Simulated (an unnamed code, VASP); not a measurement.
Two plane-wave programs on ScPt

The input INCAR:

```
PREC = Accurate ; ENCUT = 520
EDIFF = 1E-8 ; ISMEAR = -1
SIGMA = 0.05 ; LREAL = F
LASPH = T ; NELM = 60
ALGO = Normal ; ISIF = 2
LWAVE = F ; LCHARG = F
GGA = CA ; LEFG = T
NBANDS = 18
```

KPOINTS

```
regular mesh
0
Gamma
  10 10 10
```

File POSCAR:

```
ScPt
1.0
    3.2700000000      0.0000000000      0.0000000000
    0.0000000000      3.2700000000      0.0000000000
    0.0000000000      0.0000000000      3.2373000000
Sc Pt
1 1
Direct
    0.5000000000      0.5000000000      0.5000000000
    0.0000000000      0.0000000000      0.0000000000
```

Input for the unnamed code:

```yaml
crystal:
  lattice:
    - [3.27, 0.0, 0.0]
    - [0.0, 3.27, 0.0]
    - [0.0, 0.0, 3.2373]
  atoms:
    - { symbol: Sc, position: [0.5, 0.5, 0.5] }
    - { symbol: Pt, position: [0.0, 0.0, 0.0] }
kpoints:
  mp_grid: { grid: [10, 10, 10] }
scf:
  occupations: { method: fermi_dirac, width: 0.05 }
hamiltonian:
  xc: lda
  pseudopotentials: { kind: paw }
output:
  forces: true
  stress: true
  eigenvalues: true
  efg: { contact_densities: true }
```

Change from the starting cell: zz strain of -1 %, PAW files.

Alike in both runs: task electric field gradients; functional LDA; k mesh 10 × 10 × 10; occupations fermi-dirac, width 0.05 eV; no spin polarisation.

```csv
,VASP,unnamed code
version,VASP 6.6.1,unnamed code
potentials or method,"VASP PAW LDA potentials, release 64 (Sc_sv, Pt)","PAW with the unnamed code's default frozen-core files, scalar-relativistic"
plane-wave cutoff (eV),520,420
valence electrons in the cell,21,29
```

```csv
,VASP,unnamed code,unnamed code less VASP
pressure (GPa),-3.4,-4.0,-0.63
size of Vzz on the site where it differs most (V/Å²),1.2,3.2,+1.98
```

LDA's correlation is that of Perdew and Zunger in VASP and of Perdew and Wang (1992) in the unnamed code. VASP's potentials hold 21 valence electrons a cell and the unnamed code's 29, so a difference there can come from the potentials and not from the codes.

Spin-orbit coupling is off throughout.

Time and hardware:

- unnamed code: 3.2 s of wall time on 1 thread of an Intel Xeon 6975P-C (Granite Rapids), started by `dft run input.yaml --threads 1 --pin off --max-ram 3072MiB --backend cpu --events-out ev --progress --plain --runs-dir out`.

Each run was timed once on a shared host, so it is rough. A run may also have computed things that aren't shown. The unnamed code was a development build. These times show the scale of the cost.
